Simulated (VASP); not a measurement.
# AlN in VASP: further runs

AlN is run at these levels: PBE; tasks: single point.

Program: VASP 6.6.1. These are calculated values, not measurements. Logs are shortened: lines on timing, memory, paths and dates and some standing lists are left out, and cuts for length are marked.

## (1) The cell of the first run

The cell holds a slab with vacuum, 12 atoms: a = 3.130 Å, b = 3.130 Å, c = 28.139 Å, α = 90.00°, β = 90.00°, γ = 120.00°.

## (2) Single point, PBE

Input file INCAR:

```
SYSTEM = AlN
PREC = Accurate
ENCUT = 520
EDIFF = 1E-7
ISMEAR = 0
SIGMA = 0.05
LREAL = .FALSE.
LASPH = .TRUE.
NELM = 100
ALGO = Normal
ISIF = 2
LWAVE = .FALSE.
LCHARG = .FALSE.
LDIPOL = .TRUE.
IDIPOL = 3
DIPOL = 0.5 0.5 0.500
GGA = PE
NBANDS = 36
```

Input file KPOINTS:

```
Automatic mesh
0
G
  1 1 1
  0 0 0
```

Input file POSCAR:

```
AlN
1.0
    3.1302395629      0.0000000000      0.0000000000
   -1.5651197815      2.7108669814      0.0000000000
    0.0000000000      0.0000000000     28.1393661353
N Al
6 6
Direct
    0.3333333333      0.6666666667      0.2665305240
    0.6666666667      0.3333333333      0.3556935071
    0.3333333333      0.6666666667      0.4448564902
    0.6666666667      0.3333333333      0.5340194733
    0.3333333333      0.6666666667      0.6231824564
    0.6666666667      0.3333333333      0.7123454395
    0.6666666667      0.3333333333      0.2876545605
    0.3333333333      0.6666666667      0.3768175436
    0.6666666667      0.3333333333      0.4659805267
    0.3333333333      0.6666666667      0.5551435098
    0.6666666667      0.3333333333      0.6443064929
    0.3333333333      0.6666666667      0.7334694760
```

Potentials or basis: VASP PAW PBE potentials, release 64 (N, Al).

Launch:

```console
$ cat potpaw_PBE.64/N/POTCAR potpaw_PBE.64/Al/POTCAR > POTCAR
$ mpirun -np 1 vasp_gam > vasp.out
```

OUTCAR:

```text
SYSTEM = AlN
   PREC = Accurate
   ENCUT = 520
   EDIFF = 1E-7
   ISMEAR = 0
   LREAL = .FALSE.
   LASPH = .TRUE.
   NELM = 100
   ISIF = 2
   GGA = PE

 ion  position               nearest neighbor table
   1  0.333  0.667  0.267-   7 1.90   7 1.90   7 1.90
   2  0.667  0.333  0.356-   8 1.90   8 1.90   8 1.90   7 1.91
   3  0.333  0.667  0.445-   9 1.90   9 1.90   9 1.90   8 1.91
   4  0.667  0.333  0.534-  10 1.90  10 1.90  10 1.90   9 1.91
   5  0.333  0.667  0.623-  11 1.90  11 1.90  11 1.90  10 1.91
   6  0.667  0.333  0.712-  12 1.90  12 1.90  12 1.90  11 1.91
   7  0.667  0.333  0.288-   1 1.90   1 1.90   1 1.90   2 1.91   8 3.09   8 3.09   8 3.09
   8  0.333  0.667  0.377-   2 1.90   2 1.90   2 1.90   3 1.91   7 3.09   9 3.09   7 3.09   9 3.09
                             7 3.09   9 3.09
   9  0.667  0.333  0.466-   3 1.90   3 1.90   3 1.90   4 1.91  10 3.09   8 3.09  10 3.09   8 3.09
                            10 3.09   8 3.09
  10  0.333  0.667  0.555-   4 1.90   4 1.90   4 1.90   5 1.91   9 3.09  11 3.09   9 3.09  11 3.09
                             9 3.09  11 3.09
  11  0.667  0.333  0.644-   5 1.90   5 1.90   5 1.90   6 1.91  12 3.09  10 3.09  10 3.09  12 3.09
                            12 3.09  10 3.09
  12  0.333  0.667  0.733-   6 1.90   6 1.90   6 1.90  11 3.09  11 3.09  11 3.09

  LATTYP: Found a hexagonal cell.
 ALAT       =     3.1302395629
 C/A-ratio  =     8.9895247855

  Lattice vectors:

 A1 = (   3.1302395629,   0.0000000000,   0.0000000000)
 A2 = (  -1.5651197815,   2.7108669814,   0.0000000000)
 A3 = (   0.0000000000,   0.0000000000,  28.1393661353)

Analysis of symmetry for initial positions (statically):
=====================================================================
 Subroutine PRICEL returns:
 Original cell was already a primitive cell.

 Routine SETGRP: Setting up the symmetry group for a
 hexagonal supercell.

 Subroutine GETGRP returns: Found  6 space group operations
 (whereof  6 operations were pure point group operations)
 out of a pool of 24 trial point group operations.

The static configuration has the point symmetry C_3v.

Analysis of symmetry for dynamics (positions and initial velocities):
=====================================================================
 Subroutine PRICEL returns:
 Original cell was already a primitive cell.

 Routine SETGRP: Setting up the symmetry group for a
 hexagonal supercell.

 Subroutine GETGRP returns: Found  6 space group operations
 (whereof  6 operations were pure point group operations)
 out of a pool of 24 trial point group operations.

The dynamic configuration has the point symmetry C_3v.

 Subroutine INISYM returns: Found  6 space group operations
 (whereof  6 operations are pure point group operations),
 and found     1 'primitive' translations

----------------------------------------------------------------------------------------

                                     Primitive cell

  volume of cell :     238.7812

  direct lattice vectors                    reciprocal lattice vectors
     3.130239563  0.000000000  0.000000000     0.319464367  0.184442838  0.000000000
    -1.565119781  2.710866981  0.000000000     0.000000000  0.368885676  0.000000000
     0.000000000  0.000000000 28.139366135     0.000000000  0.000000000  0.035537403

  length of vectors
     3.130239563  3.130239563 28.139366135     0.368885676  0.368885676  0.035537403

  position of ions in fractional coordinates (direct lattice)
     0.333333333  0.666666667  0.266530524
     0.666666667  0.333333333  0.355693507
     0.333333333  0.666666667  0.444856490
     0.666666667  0.333333333  0.534019473
     0.333333333  0.666666667  0.623182456
     0.666666667  0.333333333  0.712345439
     0.666666667  0.333333333  0.287654561
     0.333333333  0.666666667  0.376817544
     0.666666667  0.333333333  0.465980527
     0.333333333  0.666666667  0.555143510
     0.666666667  0.333333333  0.644306493
     0.333333333  0.666666667  0.733469476

  ion indices of the primitive-cell ions
   primitive index   ion index
                 1           1
                 2           2
                 3           3
                 4           4
                 5           5
                 6           6
                 7           7
                 8           8
                 9           9
                10          10
                11          11
                12          12

----------------------------------------------------------------------------------------

 KPOINTS: Automatic mesh

Automatic generation of k-mesh.
 Grid dimensions read from file:
 generate k-points for:    1    1    1

 Generating k-lattice:

  Cartesian coordinates                     Fractional coordinates (reciprocal lattice)
     0.319464367  0.184442838  0.000000000     1.000000000 -0.000000000  0.000000000
     0.000000000  0.368885676  0.000000000     0.000000000  1.000000000  0.000000000
     0.000000000  0.000000000  0.035537403     0.000000000  0.000000000  1.000000000

  Length of vectors
     0.368885676  0.368885676  0.035537403

  Shift w.r.t. Gamma in fractional coordinates (k-lattice)
     0.000000000  0.000000000  0.000000000

 Subroutine IBZKPT returns following result:
 ===========================================

 Found      1 irreducible k-points:

 Following reciprocal coordinates:
            Coordinates               Weight
  0.000000  0.000000  0.000000      1.000000
   k-points           NKPTS =      1   k-points in BZ     NKDIM =      1   number of bands    NBANDS=     36
   number of dos      NEDOS =    301   number of ions     NIONS =     12
   total plane-waves  NPLWV = 120960
   dimension x,y,z NGX =    24 NGY =   24 NGZ =  210
   dimension x,y,z NGXF=    48 NGYF=   48 NGZF=  420
   ions per type =               6   6
   NGX,Y,Z   is equivalent  to a cutoff of  12.75, 12.75, 12.41 a.u.
   NGXF,Y,Z  is equivalent  to a cutoff of  25.49, 25.49, 24.81 a.u.
 SYSTEM =  AlN
   PREC   = accura    normal or accurate (medium, high low for compatibility)
   ISTART =      0    job   : 0-new  1-cont  2-samecut
   ICHARG =      2    charge: 1-file 2-atom 10-const
   ISPIN  =      1    spin polarized calculation?
   LNONCOLLINEAR =      F non collinear calculations
   LSORBIT =      F    spin-orbit coupling
   LASPH  =      T    aspherical Exc in radial PAW
   ENCUT  =  520.0 eV  38.22 Ry    6.18 a.u.   5.82  5.82 52.32*2*pi/ulx,y,z
   NELM   =    100;   NELMIN=  2; NELMDL= -5     # of ELM steps
   EDIFF  = 0.1E-06   stopping-criterion for ELM
   LREAL  =      F    real-space projection
   EDIFFG = 0.1E-05   stopping-criterion for IOM
   NSW    =      0    number of steps for IOM
   IBRION =     -1    ionic relax: 0-MD 1-quasi-New 2-CG
   NFREE  =      0    steps in history (QN), initial steepest desc. (CG)
   ISIF   =      2    stress and relaxation
   ISYM   =      2    0-nonsym 1-usesym 2-fastsym
   POTIM  = 0.5000    time-step for ionic-motion
   TEBEG  =    0.0;   TEEND  =   0.0 temperature during run
   PSTRESS=    0.0 pullay stress
   NELECT =      48.0000    total number of electrons
   NUPDOWN=      -1.0000    fix difference up-down
   EMIN   =  10.00;   EMAX   =-10.00  energy-range for DOS
   EFERMI =   0.00;   METHOD = LEGACY
   ISMEAR =     0;   SIGMA  =   0.05  broadening in eV -4-tet -1-fermi 0-gaus
   EFERMI_NEDOS =   21; number of points for ismear=-14 and -15
   IALGO  =     38    algorithm
   IMIX   =      4    mixing-type and parameters
     AMIX     =   0.40;   BMIX     =  1.00
     AMIX_MAG =   1.60;   BMIX_MAG =  1.00
  volume/ion in A,a.u.               =      19.90       134.28
  Fermi-wavevector in a.u.,A,eV,Ry     =   0.959007  1.812261 12.513208  0.919695
  Thomas-Fermi vector in A             =   2.088165
   LORBIT       =      0    0 simple, 1 ext, 2 COOP (PROOUT), +10 PAW based schemes
   GGA     = PE    functional components
   LHFCALC =     F    Hartree Fock is set to
   AEXX    =    0.0000 exact exchange contribution
   IVDW    =     0    specifies the selected vdW correction
   LEPSILON=     F    determine dielectric tensor
   LRPA    =     F    only Hartree local field effects (RPA)
 non-spin polarized calculation
 Gauss-broadening in eV      SIGMA  =   0.05
  energy-cutoff  :      520.00
  volume of cell :      238.78
 maximum number of plane-waves:      3212
 NGX is ok and might be reduce to    24

 dipolmoment           0.000000      0.000000      0.013874 electrons x Angstroem

 number of electron      47.9999994 magnetization

 dipolmoment           0.000000      0.000000     -0.110428 electrons x Angstroem

 Free energy of the ion-electron system (eV)
  ---------------------------------------------------
  ext. energy  EPLUGINS =         0.00000000
  ---------------------------------------------------
  free energy    TOTEN  =       -55.41918557 eV

  energy without entropy =      -55.36399834  energy(sigma->0) =      -55.39159196

 E-fermi :   1.1963     XC(G=0):  -6.3523

 val. band max:        1.1580918250   @ k =   0.0000   0.0000   0.0000
 cond. band min:       1.2170381789   @ k =   0.0000   0.0000   0.0000
 fundamental gap:      0.0589463540
 Fermi energy:         1.1963488409

 k-point     1 :       0.0000    0.0000    0.0000
  band No.  band energies     occupation
      1     -15.8308      2.00000
      2     -15.1283      2.00000
      3     -14.5448      2.00000
      4     -14.0097      2.00000
      5     -13.3071      2.00000
      6     -11.9796      2.00000
[... 28 lines left out ...]
     35       9.0881      0.00000
     36       9.5066      0.00000

------------------------ aborting loop because EDIFF is reached ----------------------------------------

 vacuum level on the upper side and lower side of the slab       (xc-potential included)        -1.167         1.145

  FORCE on cell =-STRESS in cart. coord.  units (eV):
  Direction    XX          YY          ZZ          XY          YZ          ZX
  --------------------------------------------------------------------------------------
  -------------------------------------------------------------------------------------
  Total        7.7113900      7.7113900      8.3170780     -0.0000000      0.0000000      0.0000000
  in kB       51.7419935     51.7419935     55.8060473     -0.0000000      0.0000000      0.0000000
  external PRESSURE =      53.0966781 kB  Pullay stress =       0.0000000 kB

 VOLUME and BASIS-vectors are now :
 -----------------------------------------------------------------------------
  energy-cutoff  :      520.00
  volume of cell :      238.78
      direct lattice vectors                 reciprocal lattice vectors
     3.130239563  0.000000000  0.000000000     0.319464367  0.184442838  0.000000000
    -1.565119781  2.710866981  0.000000000     0.000000000  0.368885676  0.000000000
     0.000000000  0.000000000 28.139366135     0.000000000  0.000000000  0.035537403

 POSITION                                       TOTAL-FORCE (eV/Angst)
 -----------------------------------------------------------------------------------
     -0.00000      1.80724      7.50000         0.000000      0.000000      2.418040
      1.56512      0.90362     10.00899        -0.000000     -0.000000      2.769490
     -0.00000      1.80724     12.51798        -0.000000     -0.000000      2.686725
      1.56512      0.90362     15.02697         0.000000      0.000000      2.598020
     -0.00000      1.80724     17.53596        -0.000000      0.000000      2.483374
      1.56512      0.90362     20.04495        -0.000000      0.000000      2.054825
      1.56512      0.90362      8.09442        -0.000000      0.000000     -3.778503
     -0.00000      1.80724     10.60341         0.000000      0.000000     -2.794914
      1.56512      0.90362     13.11240        -0.000000      0.000000     -2.656596
     -0.00000      1.80724     15.62139        -0.000000      0.000000     -2.608819
      1.56512      0.90362     18.13038        -0.000000     -0.000000     -2.553920
     -0.00000      1.80724     20.63937         0.000000     -0.000000     -0.617721
 -----------------------------------------------------------------------------------
    total drift:                                0.000001     -0.000000     -0.000722

  FREE ENERGIE OF THE ION-ELECTRON SYSTEM (eV)
  ---------------------------------------------------
  free  energy   TOTEN  =       -55.4191855694 eV

  energy  without entropy=      -55.3639983444  energy(sigma->0) =      -55.39159196

 vacuum level on the upper side and lower side of the slab         7.018         9.375
```

Wall time 33 s (1 thread of AMD EPYC 9R45 (Zen 5), shared host); peak memory 0.29 GiB.

Results:

```
Free energy   : -55.4192 eV
Largest force : 3.779 eV/Å
```

Forces on the atoms (eV/Å):
```
N    0.000  0.000  2.418
N    0.000  0.000  2.769
N    0.000  0.000  2.687
N    0.000  0.000  2.598
N    0.000  0.000  2.483
N    0.000  0.000  2.055
Al   0.000  0.000 -3.779
Al   0.000  0.000 -2.795
Al   0.000  0.000 -2.657
Al   0.000  0.000 -2.609
Al   0.000  0.000 -2.554
Al   0.000  0.000 -0.618
```

Caveat: the k points lie up to 2.32 Å⁻¹ apart, too coarse for converged energies, forces and pressures.

## (3) Single point, PBE

Input file INCAR:

```
SYSTEM = AlN
ALGO     = Normal         ! electronic algorithm
DIPOL    = 0.5 0.5 0.500
EDIFF    = 1E-7           ! SCF threshold, eV
ENCUT    = 520            ! plane-wave cutoff, eV
GGA      = PE             ! functional
IDIPOL   = 3            
ISIF     = 2              ! what is computed and relaxed
ISMEAR   = 0              ! smearing method
LASPH    = .True.         ! aspherical terms in the spheres
LCHARG   = .True.         ! write CHGCAR
LDIPOL   = .True.       
LELF     = .True.         ! ELF
LREAL    = .False.        ! projectors in reciprocal space
LVACPOTAV= .True.       
LVHAR    = .True.       
LWAVE    = .False.        ! write WAVECAR
NBANDS   = 36             ! bands
NELM     = 100            ! most SCF steps
PREC     = Accurate       ! precision mode
SIGMA    = 0.05           ! smearing width, eV
```

Input file KPOINTS:

```
k-points
0
Gamma
  9 9 1
  0 0 0
```

POSCAR is that of step 2.

Potentials or basis: VASP PAW PBE potentials, release 64 (N, Al).

Launch:

```console
$ cat potpaw_PBE.64/N/POTCAR potpaw_PBE.64/Al/POTCAR > POTCAR
$ mpirun -np 1 vasp_std > vasp.out
```

It took 3.7 min on 1 thread of AMD EPYC 9R45 (Zen 5), shared host; peak memory 0.33 GiB.

Results (log left out):

* Free energy: -85.3471 eV
* Largest force: 2.091 eV/Å
* Band gap on the k mesh: zero (bands 24 and 25 overlap by 0.30 eV)

Forces in eV/Å, atoms in the order of the input:
```
N    0.000  0.000  1.834
N    0.000  0.000  0.817
N    0.000  0.000  0.657
N    0.000  0.000  0.646
N    0.000  0.000  0.618
N    0.000  0.000  0.370
Al   0.000  0.000 -2.091
Al   0.000  0.000 -0.756
Al   0.000  0.000 -0.661
Al   0.000  0.000 -0.650
Al   0.000  0.000 -0.809
Al   0.000  0.000  0.026
```

Levels at points of the mesh, in eV from the Fermi level:
```tsv
k point	band 22	band 23	band 24	band 25	band 26	band 27
(0.00, 0.00, 0.00)	-1.01	-0.49	0.08	0.08	2.44	3.30
```

## (4) Single point, PBE

Input file INCAR:

```
PREC     = Accurate       # precision mode
ENCUT    = 520            # plane-wave cutoff, eV
EDIFF    = 1E-6           # SCF threshold, eV
ISMEAR   = 0              # smearing method
SIGMA    = 0.05           # smearing width, eV
LREAL    = F              # projectors in reciprocal space
LASPH    = T              # aspherical terms in the spheres
NELM     = 80             # most SCF steps
ALGO     = Normal         # electronic algorithm
ISIF     = 2              # what is computed and relaxed
LWAVE    = F              # write WAVECAR
LCHARG   = T              # write CHGCAR
LDIPOL   = T            
IDIPOL   = 3            
DIPOL    = 0.5 0.5 0.500
GGA      = PE             # functional
LELF     = T              # ELF
LVHAR    = T            
LVACPOTAV= T            
NBANDS   = 36             # bands
```

Input file KPOINTS:

```
Automatic mesh
0
Gamma
  9 9 1
```

Input file POSCAR:

```
AlN
1.0
    3.1302395629      0.0000000000      0.0000000000
   -1.5651197815      2.7108669814      0.0000000000
    0.0000000000      0.0000000000     28.1393661353
N Al
6 6
Direct
    0.3333333333      0.6666666667      0.2786939405
    0.6666666667      0.3333333333      0.3610810255
    0.3333333333      0.6666666667      0.4471760416
    0.6666666667      0.3333333333      0.5345788167
    0.3333333333      0.6666666667      0.6220069074
    0.6666666667      0.3333333333      0.7102346911
    0.6666666667      0.3333333333      0.2890317804
    0.3333333333      0.6666666667      0.3760825544
    0.6666666667      0.3333333333      0.4637216700
    0.3333333333      0.6666666667      0.5512123203
    0.6666666667      0.3333333333      0.6387160493
    0.3333333333      0.6666666667      0.7274642027
```

Launch:

```console
$ cat potpaw_PBE.64/N/POTCAR potpaw_PBE.64/Al/POTCAR > POTCAR
$ mpirun -np 1 vasp_std > vasp.out
```

Wall time 2.3 min (1 thread of AMD EPYC 9R45 (Zen 5), shared host); peak memory 0.33 GiB.

It converged, with:

```yaml
Free_energy: -85.7772 eV
Largest_force: 0.019 eV/Å
Band_gap_on_the_k_mesh: zero (bands 24 and 25 overlap by 0.33 eV)
```

Forces on the atoms (eV/Å):
```
N    0.000  0.000 -0.002
N    0.000  0.000 -0.003
N    0.000  0.000 -0.018
N    0.000  0.000 -0.016
N    0.000  0.000  0.005
N    0.000  0.000  0.000
Al   0.000  0.000  0.006
Al   0.000  0.000  0.019
Al   0.000  0.000  0.013
Al   0.000  0.000  0.001
Al   0.000  0.000  0.004
Al   0.000  0.000 -0.008
```

Levels at points of the mesh, in eV from the Fermi level:
```
           k point  band 20  band 21  band 22  band 23  band 24  band 25  band 26  band 27  band 28  band 29
(0.00, 0.00, 0.00)    -1.34    -1.34    -0.96    -0.51    -0.51    -0.30     2.44     3.25     4.04     4.13
```

(Part 1 of 2 ends here.)

The gap in the log of VASP goes by the Fermi energy; the results here count the filled bands.